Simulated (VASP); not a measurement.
# MoS2 (R-3m) in VASP: a series of runs

The runs below take MoS2 through single point, with LDA.

Program: VASP 6.6.1. These are calculated values, not measurements. Logs are shortened: lines on timing, memory, paths and dates and some standing lists are left out, and cuts for length are marked.

## (1) The cell of the first run

The structure is trigonal, space group R-3m (No. 166). The conventional cell has a = 3.128 Å, b = 3.128 Å, c = 18.097 Å, α = 90.00°, β = 90.00°, γ = 120.00°. Within 3.2 Å of Mo (site symmetry -3m) lie 6 S at 2.35 Å and 6 Mo at 3.13 Å. Within 3.2 Å of S (site symmetry 3m) lie 3 Mo at 2.35 Å and 6 S at 3.13 Å.

## (2) Single point, LDA

INCAR

```
SYSTEM = MoS2
ALGO = Normal ; EDIFF = 1E-7
ENCUT = 520 ; GGA = CA
ISIF = 2 ; ISMEAR = -1
LASPH = .True. ; LCHARG = .True.
LELF = .True. ; LREAL = .False.
LVHAR = .True. ; LWAVE = .False.
NBANDS = 20 ; NELM = 80
PREC = Accurate ; SIGMA = 0.1
```

KPOINTS

```
k-points
0
Gamma
  11 11 11
  0 0 0
```

POSCAR

```
MoS2
1.0
    1.5640716975      0.9030173618      6.0323517744
   -1.5640716975      0.9030173618      6.0323517744
    0.0000000000     -1.8060347236      6.0323517744
Mo S
1 2
Direct
    0.0000000000      0.0000000000      0.0000000000
    0.7500000000      0.7500000000      0.7500000000
    0.2500000000      0.2500000000      0.2500000000
```

Potentials or basis: VASP PAW LDA potentials, release 64 (Mo_sv, S).

The run is started by

```
$ cat potpaw_LDA.64/Mo_sv/POTCAR potpaw_LDA.64/S/POTCAR > POTCAR
$ mpirun -np 1 vasp_std > vasp.out
```

OUTCAR:

```text
SYSTEM = MoS2
   EDIFF = 1E-7
   ENCUT = 520
   GGA = CA
   ISIF = 2
   ISMEAR = -1
   LASPH = .True.
   LREAL = .False.
   NELM = 80
   PREC = Accurate

 ion  position               nearest neighbor table
   1  0.000  0.000  0.000-   2 2.35   2 2.35   3 2.35   3 2.35   2 2.35   3 2.35
   2  0.750  0.750  0.750-   1 2.35   1 2.35   1 2.35
   3  0.250  0.250  0.250-   1 2.35   1 2.35   1 2.35

  LATTYP: Found a trigonal (rhomboedric) cell.
 ALAT       =     6.2969062690
 COS(alpha) =     0.8766074458

  Lattice vectors:

 A1 = (   1.5640716975,   0.9030173618,   6.0323517744)
 A2 = (  -1.5640716975,   0.9030173618,   6.0323517744)
 A3 = (   0.0000000000,  -1.8060347236,   6.0323517744)

Analysis of symmetry for initial positions (statically):
=====================================================================
 Subroutine PRICEL returns:
 Original cell was already a primitive cell.

 Routine SETGRP: Setting up the symmetry group for a
 trigonal (rhombohedral) supercell.

 Subroutine GETGRP returns: Found 12 space group operations
 (whereof 12 operations were pure point group operations)
 out of a pool of 12 trial point group operations.

The static configuration has the point symmetry D_3d.

Analysis of symmetry for dynamics (positions and initial velocities):
=====================================================================
 Subroutine PRICEL returns:
 Original cell was already a primitive cell.

 Routine SETGRP: Setting up the symmetry group for a
 trigonal (rhombohedral) supercell.

 Subroutine GETGRP returns: Found 12 space group operations
 (whereof 12 operations were pure point group operations)
 out of a pool of 12 trial point group operations.

The dynamic configuration has the point symmetry D_3d.

 Subroutine INISYM returns: Found 12 space group operations
 (whereof 12 operations are pure point group operations),
 and found     1 'primitive' translations

----------------------------------------------------------------------------------------

                                     Primitive cell

  volume of cell :      51.1200

  direct lattice vectors                    reciprocal lattice vectors
     1.564071697  0.903017362  6.032351774     0.319678440  0.184566403  0.055257609
    -1.564071697  0.903017362  6.032351774    -0.319678440  0.184566403  0.055257609
     0.000000000 -1.806034724  6.032351774     0.000000000 -0.369132807  0.055257609

  length of vectors
     6.296906269  6.296906269  6.296906332     0.373245851  0.373245851  0.373245807

  position of ions in fractional coordinates (direct lattice)
     0.000000000  0.000000000  0.000000000
     0.750000000  0.750000000  0.750000000
     0.250000000  0.250000000  0.250000000

  ion indices of the primitive-cell ions
   primitive index   ion index
                 1           1
                 2           2
                 3           3

----------------------------------------------------------------------------------------

 KPOINTS: k-points

Automatic generation of k-mesh.
 Grid dimensions read from file:
 generate k-points for:   11   11   11

 Generating k-lattice:

  Cartesian coordinates                     Fractional coordinates (reciprocal lattice)
     0.029061676  0.016778764  0.005023419     0.090909091  0.000000000 -0.000000000
    -0.029061676  0.016778764  0.005023419     0.000000000  0.090909091 -0.000000000
     0.000000000 -0.033557528  0.005023419    -0.000000000 -0.000000000  0.090909091

  Length of vectors
     0.033931441  0.033931441  0.033931437

  Shift w.r.t. Gamma in fractional coordinates (k-lattice)
     0.000000000  0.000000000  0.000000000

 Subroutine IBZKPT returns following result:
 ===========================================

 Found    146 irreducible k-points:

 Following reciprocal coordinates:
            Coordinates               Weight
  0.000000  0.000000  0.000000      1.000000
  0.090909  0.000000  0.000000      6.000000
  0.181818  0.000000  0.000000      6.000000
  0.272727 -0.000000 -0.000000      6.000000
  0.363636  0.000000  0.000000      6.000000
  0.454545  0.000000  0.000000      6.000000
[... 16 lines left out ...]
 -0.272727  0.181818  0.000000     12.000000
 -0.181818  0.181818  0.000000      6.000000
 [... further k-points ...]
   k-points           NKPTS =    146   k-points in BZ     NKDIM =    146   number of bands    NBANDS=     20
   number of dos      NEDOS =    301   number of ions     NIONS =      3
   total plane-waves  NPLWV = 110592
   dimension x,y,z NGX =    48 NGY =   48 NGZ =   48
   dimension x,y,z NGXF=    96 NGYF=   96 NGZF=   96
   ions per type =               1   2
   NGX,Y,Z   is equivalent  to a cutoff of  12.67, 12.67, 12.67 a.u.
   NGXF,Y,Z  is equivalent  to a cutoff of  25.35, 25.35, 25.35 a.u.
 SYSTEM =  MoS2
   PREC   = accura    normal or accurate (medium, high low for compatibility)
   ISTART =      0    job   : 0-new  1-cont  2-samecut
   ICHARG =      2    charge: 1-file 2-atom 10-const
   ISPIN  =      1    spin polarized calculation?
   LNONCOLLINEAR =      F non collinear calculations
   LSORBIT =      F    spin-orbit coupling
   LASPH  =      T    aspherical Exc in radial PAW
   ENCUT  =  520.0 eV  38.22 Ry    6.18 a.u.  11.71 11.71 11.71*2*pi/ulx,y,z
   NELM   =     80;   NELMIN=  2; NELMDL= -5     # of ELM steps
   EDIFF  = 0.1E-06   stopping-criterion for ELM
   LREAL  =      F    real-space projection
   EDIFFG = 0.1E-05   stopping-criterion for IOM
   NSW    =      0    number of steps for IOM
   IBRION =     -1    ionic relax: 0-MD 1-quasi-New 2-CG
   NFREE  =      0    steps in history (QN), initial steepest desc. (CG)
   ISIF   =      2    stress and relaxation
   ISYM   =      2    0-nonsym 1-usesym 2-fastsym
   POTIM  = 0.5000    time-step for ionic-motion
   TEBEG  =    0.0;   TEEND  =   0.0 temperature during run
   PSTRESS=    0.0 pullay stress
   NELECT =      26.0000    total number of electrons
   NUPDOWN=      -1.0000    fix difference up-down
   EMIN   =  10.00;   EMAX   =-10.00  energy-range for DOS
   EFERMI =   0.00;   METHOD = LEGACY
   ISMEAR =    -1;   SIGMA  =   0.10  broadening in eV -4-tet -1-fermi 0-gaus
   EFERMI_NEDOS =   21; number of points for ismear=-14 and -15
   IALGO  =     38    algorithm
   IMIX   =      4    mixing-type and parameters
     AMIX     =   0.40;   BMIX     =  1.00
     AMIX_MAG =   1.60;   BMIX_MAG =  1.00
  volume/ion in A,a.u.               =      17.04       114.99
  Fermi-wavevector in a.u.,A,eV,Ry     =   1.306780  2.469456 23.234305  1.707673
  Thomas-Fermi vector in A             =   2.437559
   LORBIT       =      0    0 simple, 1 ext, 2 COOP (PROOUT), +10 PAW based schemes
   GGA     = CA    functional components
   LHFCALC =     F    Hartree Fock is set to
   AEXX    =    0.0000 exact exchange contribution
   IVDW    =     0    specifies the selected vdW correction
   LEPSILON=     F    determine dielectric tensor
   LRPA    =     F    only Hartree local field effects (RPA)
 non-spin polarized calculation
  energy-cutoff  :      520.00
  volume of cell :       51.12
 maximum number of plane-waves:      1394
   NGX = 23   NGY = 23   NGZ = 23

 number of electron      26.0000001 magnetization

 Free energy of the ion-electron system (eV)
  ---------------------------------------------------
  ext. energy  EPLUGINS =         0.00000000
  ---------------------------------------------------
  free energy    TOTEN  =       -23.59032843 eV

  energy without entropy =      -23.55115258  energy(sigma->0) =      -23.57074051

 E-fermi :   8.1726     XC(G=0): -11.3224

 val. band max:        8.1698832356   @ k =   0.4545   0.4545   0.4545
 cond. band min:       8.1900903690   @ k =  -0.1818   0.4545   0.1818
 fundamental gap:      0.0202071333
 Fermi energy:         8.1725924279

 k-point     1 :       0.0000    0.0000    0.0000
  band No.  band energies     occupation
      1     -53.2243      2.00000
      2     -27.5526      2.00000
      3     -27.3980      2.00000
      4     -27.3980      2.00000
      5      -7.2170      2.00000
      6      -5.4157      2.00000
[... 12 lines left out ...]
     19      15.1631      0.00000
     20      17.7464      0.00000

 k-point     2 :       0.0909    0.0000    0.0000
  band No.  band energies     occupation
      1     -53.2203      2.00000
      2     -27.5448      2.00000
      3     -27.4367      2.00000
      4     -27.4067      2.00000
      5      -7.0704      2.00000
      6      -5.3969      2.00000
[... 12 lines left out ...]
     19      15.6321      0.00000
     20      17.2741      0.00000

 k-point     3 :       0.1818    0.0000    0.0000
  band No.  band energies     occupation
      1     -53.2096      2.00000
      2     -27.5400      2.00000
      3     -27.5231      2.00000
      4     -27.4299      2.00000
      5      -6.6584      2.00000
      6      -5.3382      2.00000
[... 12 lines left out ...]
     19      16.2854      0.00000
     20      17.3652      0.00000

 k-point     4 :       0.2727   -0.0000   -0.0000
  band No.  band energies     occupation
      1     -53.1955      2.00000
      2     -27.6716      2.00000
      3     -27.4959      2.00000
      4     -27.4602      2.00000
      5      -6.0866      2.00000
      6      -5.2127      2.00000
[... 12 lines left out ...]
     19      16.1561      0.00000
     20      17.3824      0.00000

 k-point     5 :       0.3636    0.0000    0.0000
  band No.  band energies     occupation
      1     -53.1825      2.00000
      2     -27.7907      2.00000
      3     -27.4878      2.00000
      4     -27.4703      2.00000
      5      -5.6393      2.00000
      6      -4.8839      2.00000
[... 12 lines left out ...]
     19      15.6356      0.00000
     20      16.4192      0.00000

 k-point     6 :       0.4545    0.0000    0.0000
  band No.  band energies     occupation
      1     -53.1748      2.00000
      2     -27.8604      2.00000
      3     -27.5042      2.00000
      4     -27.4550      2.00000
      5      -5.4970      2.00000
      6      -4.4486      2.00000
[... 12 lines left out ...]
     19      15.1956      0.00000
     20      15.6071      0.00000

 k-point     7 :       0.0909    0.0909    0.0000
  band No.  band energies     occupation
      1     -53.2203      2.00000
      2     -27.5448      2.00000
      3     -27.4367      2.00000
      4     -27.4067      2.00000
      5      -7.0641      2.00000
      6      -5.4084      2.00000
[... 12 lines left out ...]
     19      15.6689      0.00000
     20      17.2863      0.00000
[... 277 lines left out ...]
 k-point    20 :       0.4545    0.1818   -0.0000
  band No.  band energies     occupation
      1     -53.1777      2.00000
      2     -27.7761      2.00000
      3     -27.5585      2.00000
      4     -27.4608      2.00000
      5      -5.3261      2.00000
      6      -4.9050      2.00000
[... 12 lines left out ...]
     19      16.0940      0.00000
     20      16.6999      0.00000

 k-point    21 :      -0.4545    0.1818    0.0000
  band No.  band energies     occupation
      1     -53.1712      2.00000
      2     -27.8171      2.00000
      3     -27.5906      2.00000
      4     -27.4482      2.00000
      5      -5.2110      2.00000
      6      -4.5319      2.00000
[... 12 lines left out ...]
     19      16.0261      0.00000
     20      16.7963      0.00000

 k-point    22 :      -0.3636    0.1818    0.0000
  band No.  band energies     occupation
      1     -53.1712      2.00000
      2     -27.8171      2.00000
      3     -27.5906      2.00000
      4     -27.4482      2.00000
      5      -5.1850      2.00000
      6      -4.5703      2.00000
[... 12 lines left out ...]
     19      15.9977      0.00000
     20      17.0228      0.00000

 k-point    23 :      -0.2727    0.1818    0.0000
  band No.  band energies     occupation
      1     -53.1777      2.00000
      2     -27.7761      2.00000
      3     -27.5585      2.00000
      4     -27.4608      2.00000
      5      -5.2713      2.00000
      6      -4.9768      2.00000
[... 12 lines left out ...]
     19      16.1570      0.00000
     20      16.8000      0.00000

 k-point    24 :      -0.1818    0.1818    0.0000
  band No.  band energies     occupation
      1     -53.1887      2.00000
      2     -27.7034      2.00000
      3     -27.5083      2.00000
      4     -27.4812      2.00000
      5      -5.7426      2.00000
      6      -5.1905      2.00000
[... 12 lines left out ...]
     19      16.7264      0.00000
     20      16.7964      0.00000

 [... further k-points ...]

------------------------ aborting loop because EDIFF is reached ----------------------------------------

  FORCE on cell =-STRESS in cart. coord.  units (eV):
  Direction    XX          YY          ZZ          XY          YZ          ZX
  --------------------------------------------------------------------------------------
  -------------------------------------------------------------------------------------
  Total        1.6765144      1.6765149      3.4698388      0.0000000     -0.0000000      0.0000000
  in kB       52.5444912     52.5445083    108.7499875      0.0000000     -0.0000000      0.0000000
  external PRESSURE =      71.2796623 kB  Pullay stress =       0.0000000 kB

 VOLUME and BASIS-vectors are now :
 -----------------------------------------------------------------------------
  energy-cutoff  :      520.00
  volume of cell :       51.12
      direct lattice vectors                 reciprocal lattice vectors
     1.564071697  0.903017362  6.032351774     0.319678440  0.184566403  0.055257609
    -1.564071697  0.903017362  6.032351774    -0.319678440  0.184566403  0.055257609
     0.000000000 -1.806034724  6.032351774     0.000000000 -0.369132807  0.055257609

 POSITION                                       TOTAL-FORCE (eV/Angst)
 -----------------------------------------------------------------------------------
      0.00000      0.00000      0.00000         0.000000      0.000000     -0.000000
      0.00000      0.00000     13.57279         0.000000      0.000000      1.365853
      0.00000      0.00000      4.52426         0.000000     -0.000000     -1.365853
 -----------------------------------------------------------------------------------
    total drift:                               -0.000000      0.000000      0.000000

  FREE ENERGIE OF THE ION-ELECTRON SYSTEM (eV)
  ---------------------------------------------------
  free  energy   TOTEN  =       -23.5903284316 eV

  energy  without entropy=      -23.5511525789  energy(sigma->0) =      -23.57074051
```

It took 7.9 min on 1 thread of AMD EPYC 7R43 (Zen 3), shared host; peak memory 0.32 GiB.

What came out:

```yaml
Free_energy: -23.5903 eV
Pressure: 7.1 GPa
Largest_force: 1.366 eV/Å
Band_gap_on_the_k_mesh: zero (bands 13 and 14 overlap by 0.50 eV)
```

Forces on the atoms (eV/Å):
```
Mo   0.000  0.000  0.000
S    0.000  0.000  1.366
S    0.000  0.000 -1.366
```

Levels at points of the mesh, in eV from the Fermi level:
```csv
k point,band 11,band 12,band 13,band 14,band 15,band 16
"(0.00, 0.00, 0.00)",-1.38,-1.12,-1.12,-0.18,-0.18,3.59
```

Caveat: the stress differs along the axes, from 5 to 11 GPa; forces of over 1 eV/Å act on the atoms, so gaps and moduli don't describe the material at rest.

## (3) Single point, LDA

This run uses another cell than the first one, of 17.75 Å³/atom.

INCAR

```
PREC = Accurate
ENCUT = 520
EDIFF = 1E-6
ISMEAR = -1
SIGMA = 0.1
LREAL = F
LASPH = T
NELM = 80
ALGO = Normal
ISIF = 2
LWAVE = F
LCHARG = F
NBANDS = 20
```

KPOINTS

```
Automatic mesh
0
Gamma
  11 11 11
```

POSCAR

```
MoS2
1.0
    1.5855000000      0.9153890000      6.1149970000
   -1.5855000000      0.9153890000      6.1149970000
    0.0000000000     -1.8307780000      6.1149970000
Mo S
1 2
Direct
    0.0000000000      0.0000000000      0.0000000000
    0.7500000000      0.7500000000      0.7500000000
    0.2500000000      0.2500000000      0.2500000000
```

Potentials or basis: VASP PAW LDA potentials, release 64 (Mo_sv, S).

The run is started by

```
$ cat potpaw_LDA.64/Mo_sv/POTCAR potpaw_LDA.64/S/POTCAR > POTCAR
$ mpirun -np 1 vasp_std > vasp.out
```

Wall time 6.3 min (1 thread of AMD EPYC 7R43 (Zen 3), shared host); peak memory 0.3 GiB.

It converged, with:

```
Free energy            : -23.6392 eV
Pressure               : 0.3 GPa
Largest force          : 0.599 eV/Å
Band gap on the k mesh : zero (bands 13 and 14 overlap by 0.52 eV)
```

Forces on the atoms (eV/Å):
```
Mo   0.000  0.000  0.000
S    0.000  0.000  0.599
S    0.000  0.000 -0.599
```

Stress tensor (GPa, compression positive):
```
-1.19  0.00  0.00
 0.00 -1.19  0.00
 0.00  0.00  3.28
```

Levels at points of the mesh, in eV from the Fermi level:
```
           k point  band 10  band 11  band 12  band 13  band 14  band 15  band 16  band 17
(0.00, 0.00, 0.00)    -1.73    -1.26    -1.04    -1.04    -0.21    -0.21     3.41     3.41
```

## (4) Single point, LDA

This run uses another cell than the first one, of 18.46 Å³/atom.

INCAR

```
SYSTEM = MoS2
PREC     = Accurate       ! precision mode
ENCUT    = 520            ! plane-wave cutoff, eV
EDIFF    = 1E-7           ! SCF threshold, eV
ISMEAR   = -1             ! smearing method
SIGMA    = 0.1            ! smearing width, eV
LREAL    = .FALSE.        ! projectors in reciprocal space
LASPH    = .TRUE.         ! aspherical terms in the spheres
NELM     = 80             ! most SCF steps
ALGO     = Normal         ! electronic algorithm
ISIF     = 2              ! what is computed and relaxed
LWAVE    = .FALSE.        ! write WAVECAR
LCHARG   = .TRUE.         ! write CHGCAR
LELF     = .TRUE.         ! ELF
LVHAR    = .TRUE.       
NBANDS   = 20             ! bands
```

KPOINTS

```
Automatic mesh
0
G
  11 11 11
  0 0 0
```

POSCAR

```
MoS2
1.0
    1.6063642348      0.9274349735      6.1954667149
   -1.6063642348      0.9274349735      6.1954667149
    0.0000000000     -1.8548699470      6.1954667149
Mo S
1 2
Direct
    0.0000000000      0.0000000000      0.0000000000
    0.7500000000      0.7500000000      0.7500000000
    0.2500000000      0.2500000000      0.2500000000
```

The run is started by

```
$ cat potpaw_LDA.64/Mo_sv/POTCAR potpaw_LDA.64/S/POTCAR > POTCAR
$ mpirun -np 1 vasp_std > vasp.out
```

It took 7.6 min on 1 thread of AMD EPYC 7R43 (Zen 3), shared host; peak memory 0.33 GiB.

The run converged. Its results:

* Free energy: -23.6064 eV
* Pressure: -5.2 GPa
* Largest force: 0.061 eV/Å
* Band gap on the k mesh: zero (bands 13 and 14 overlap by 0.54 eV)

Forces in eV/Å, atoms in the order of the input:
```
Mo   0.000  0.000  0.000
S    0.000  0.000 -0.061
S    0.000  0.000  0.061
```

Stress tensor (GPa, compression positive):
```
-6.35  0.00  0.00
 0.00 -6.35  0.00
 0.00  0.00 -2.86
```

Levels at points of the mesh, in eV from the Fermi level:
```csv
k point,band 11,band 12,band 13,band 14,band 15,band 16
"(0.00, 0.00, 0.00)",-1.16,-0.96,-0.96,-0.24,-0.24,3.25
```

Caveat: the cell stands under tension.

## (5) Overview

| cell | gap on the mesh (eV) | pressure (GPa) | largest force (eV/Å) |
| --- | --- | --- | --- |
| a = 6.297 Å, angles 28.8°, 3 atoms | none | 7.1 | 1.37 |
| a = 6.383 Å, angles 28.8°, 3 atoms | none | 0.3 | 0.60 |
| a = 6.467 Å, angles 28.8°, 3 atoms | none | -5.2 | 0.06 |

Alike in all rows: task single point; level LDA; potentials or basis VASP PAW LDA potentials, release 64 (Mo_sv, S); no spin polarisation; k mesh 11 × 11 × 11; cutoff (eV) 520; smearing fermi-dirac 0.1 eV.

Caveats: the stress differs along the axes, from 5 to 11 GPa (at least some runs); forces of over 1 eV/Å act on the atoms, so gaps and moduli don't describe the material at rest (at least some runs); the cell stands under tension (at least some runs).

Total energies depend on the potentials used, so only differences within one code and one set of settings carry meaning.

The gap in the log of VASP goes by the Fermi energy; the results here count the filled bands.